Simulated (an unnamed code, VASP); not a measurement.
Li2S in VASP and in the unnamed code

```xyz
3
Lattice="0.0000 2.8453 2.8453 2.8743 0.0000 2.8453 2.8743 2.8453 0.0000" Properties=species:S:1:pos:R:3 pbc="T T T"
Li    1.4372    1.4226    1.4226
Li    4.3115    4.2679    4.2679
S     0.0000    0.0000    0.0000
```

Change from the starting cell: uniaxial_x strain +1.0%.

Alike in both runs: task single point; functional PBE; k mesh 8 × 8 × 8; occupations fermi-dirac, width 0.02 eV; no spin polarisation.

|  | VASP | unnamed code |
| --- | --- | --- |
| version | VASP 6.6.1 | unnamed code |
| potentials or method | VASP PAW PBE potentials, release 64 (Li_sv, S) | plane waves, PAW |
| plane-wave cutoff (eV) | 750 | 420 |
| valence electrons in the cell | 12 | 12 |

```csv
,VASP,unnamed code,unnamed code less VASP
gap on the k mesh at the Fermi level (eV),3.37,3.37,+0.005
pressure (GPa),-0.3,-0.1,+0.23
"traceless stress, the component that is largest in VASP (GPa)",-0.44,-0.44,0.000
```

With one functional, cell and mesh, what is left measures potentials, basis and numerics.

How long it took:

|  | VASP | unnamed code |
| --- | --- | --- |
| wall time | not given | 1.1 s |
| run on | 1 core | 4 threads |
| processor | Intel Xeon Platinum 8488C (Sapphire Rapids) | Arm Neoverse N1 |
| launch command | `mpirun -np 1 vasp_std > vasp.out` | `dft run input.yaml --threads 4 --pin off --max-ram 3686MiB --backend cpu --events-out ev --progress --plain --runs-dir out` |

Each run was timed once on a host shared with other jobs, which can slow it. A run may also have computed things that aren't shown. The unnamed code was a development build.
